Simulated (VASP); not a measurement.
Input of a VASP 6.6.1 run:

File INCAR:

```
PREC     = Accurate       # precision mode
ENCUT    = 520            # plane-wave cutoff, eV
EDIFF    = 1E-6           # SCF threshold, eV
ISMEAR   = -1             # smearing method
SIGMA    = 0.1            # smearing width, eV
LREAL    = False          # projectors in reciprocal space
LASPH    = True           # aspherical terms in the spheres
NELM     = 120            # most SCF steps
ALGO     = Normal         # electronic algorithm
ISIF     = 2              # what is computed and relaxed
LWAVE    = False          # write WAVECAR
LCHARG   = False          # write CHGCAR
GGA      = PE             # functional
NBANDS   = 46             # bands
GGA_COMPAT= False
```

The input KPOINTS:

```
regular mesh
0
Gamma
  4 2 2
```

File POSCAR:

```
Zn4HO4
1.0
    3.2493080000      0.0000000000      0.0000000000
   -3.2493080000      5.6279660000      0.0000000000
    0.0000000000      0.0000000000      5.2057090000
Zn O H
4 4 1
Direct
    0.3333333926      0.3333333926      0.4999999040
    0.6666666074      0.1666666074      0.0000000000
    0.3333333926      0.8333333926      0.4999999040
    0.6666666074      0.6666666074      0.0000000000
    0.6666666074      0.1666666074      0.3790100445
    0.3333333926      0.3333333926      0.8790099485
    0.6666666074      0.6666666074      0.3790100445
    0.3333333926      0.8333333926      0.8790099485
    0.0062932150      0.0062932150     -0.3973529830
```

Potentials or basis: VASP PAW PBE potentials, release 64 (Zn, O, H).

The run is started by

```sh
$ cat potpaw_PBE.64/Zn/POTCAR potpaw_PBE.64/O/POTCAR potpaw_PBE.64/H/POTCAR > POTCAR
$ mpirun -np 1 vasp_std > vasp.out
```

(1) Estimate the band gap on the k mesh.

(2) What does it give for the largest force?

(3) What does it give for the pressure?

Answers

(1) zero (an odd number of electrons rules out a gap without spin polarisation).

(2) 0.997 eV/Å.

(3) 9.7 GPa.

Caveat: the k points lie up to 0.60 Å⁻¹ apart, too coarse for converged energies and pressures of a metal; an odd number of electrons without spin polarisation forces a metal; a magnetic or distorted state may lie lower.

Cost: the PBE single point behind this (9 atoms in its input) needed 96 s (wall time) on one MPI rank of Intel Xeon 8481C. The host was shared, so the time is rough.
